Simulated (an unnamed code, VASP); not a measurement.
SiGe in VASP and in the unnamed code

```
Si Ge
1.0
     3.79947    0.00000    0.00000
    -1.89974    3.29044    0.00000
     0.00000    0.00000    6.27903
Si Ge
2 2
Direct
  0.66667 0.33333 0.87450
  0.33333 0.66667 0.37450
  0.66667 0.33333 0.50831
  0.33333 0.66667 0.00831
```

Alike in both runs: task single point; functional LDA; k mesh 12 × 12 × 6; occupations gaussian, width 0.03 eV; no spin polarisation.

|  | VASP | unnamed code |
| --- | --- | --- |
| version | VASP 6.6.1 | unnamed code |
| potentials or method | VASP PAW LDA potentials, release 64 (Si, Ge_d), cutoff 520 eV | scalar-relativistic, plane waves, PAW |
| valence electrons in the cell | 36 | 36 |

VASP gave:

- gap on the k mesh at the Fermi level (eV): 0.14
- least direct gap on the mesh (eV): 0.55
- pressure (GPa): 5.4
- traceless stress, the component that is largest in VASP (GPa): 2.78
- rms of the force components (eV/Å): 0.408

What did the unnamed code give for the same quantities?

gap on the k mesh at the Fermi level (eV): 0.14; least direct gap on the mesh (eV): 0.54; pressure (GPa): 5.3; traceless stress, the component that is largest in VASP (GPa): 2.78; rms of the force components (eV/Å): 0.408.

LDA's correlation is that of Perdew and Zunger in VASP and of Perdew and Wang (1992) in the unnamed code. Atom by atom the forces differ by 0.000 eV/Å (rms over components).

Time and hardware:

|  | VASP | unnamed code |
| --- | --- | --- |
| wall time | not given | 25 s |
| run on | 1 core | 1 thread |
| processor | Intel Xeon Platinum 8559C (Emerald Rapids) | Arm Neoverse N1 |
| launch command | `mpirun -np 1 vasp_std > vasp.out` | `dft run input.yaml --threads 1 --pin off --max-ram 2048MiB --backend cpu --events-out ev --progress --plain --runs-dir out` |

Each time is that of a single run on a host shared with other jobs, which can slow it. A time includes anything else that the run computed. The unnamed code was a development build. These times show the scale of the cost.
